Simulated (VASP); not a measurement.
Wanted: the native input for a VASP 6.6.1 run.

```
Task                   : relaxation of the atoms
Functional             : LDA
Potentials or basis    : VASP PAW LDA potentials, release 64 (Mg, O)
Cutoff                 : 520 eV
k mesh                 : 9 × 9 × 9
Occupations            : gaussian, width 0.02 eV
Spin                   : no spin polarisation
Dipole correction      : no
Further INCAR settings : ALGO = Normal; EDIFF = 1e-07; IBRION = 2; EDIFFG = -0.002; NSW = 60
```

The structure of MgO lies in POSCAR:

```
MgO
1.0
   -0.0147453006      2.0863850075      2.0863850075
    2.0863850075     -0.0147453006      2.0863850075
    2.0863850075      2.0863850075     -0.0147453006
Mg O
1 1
Direct
    0.0000000000      0.0000000000      0.0000000000
    0.5000000000      0.5000000000      0.5000000000
```

This cell differs from its parent crystal: strained cell.

These files were run (other wordings do the same):

INCAR

```
  PREC = Accurate
  ENCUT = 520
  EDIFF = 1E-7
  ISMEAR = 0
  SIGMA = 0.02
  LREAL = False
  LASPH = True
  NELM = 120
  ALGO = Normal
  ISIF = 2
  LWAVE = False
  LCHARG = False
  GGA = CA
  IBRION = 2
  NSW = 60
  EDIFFG = -0.002
  GGA_COMPAT = False
  NELMIN = 4
```

KPOINTS

```
Automatic mesh
0
Gamma
  9 9 9
```

Potentials or basis: VASP PAW LDA potentials, release 64 (Mg, O).

Launch:

```console
$ cat potpaw_LDA.64/Mg/POTCAR potpaw_LDA.64/O/POTCAR > POTCAR
$ mpirun -np 1 vasp_std > vasp.out
```

Results of the run:

```
Pressure after relaxing : -5.0 GPa
Band gap on the k mesh  : 4.77 eV
```

Caveat: the cell differs from its parent crystal (strained cell).

Wall time 7.7 s on 1 thread of Intel Xeon 8481C (shared host), peak memory 0.14 GiB.
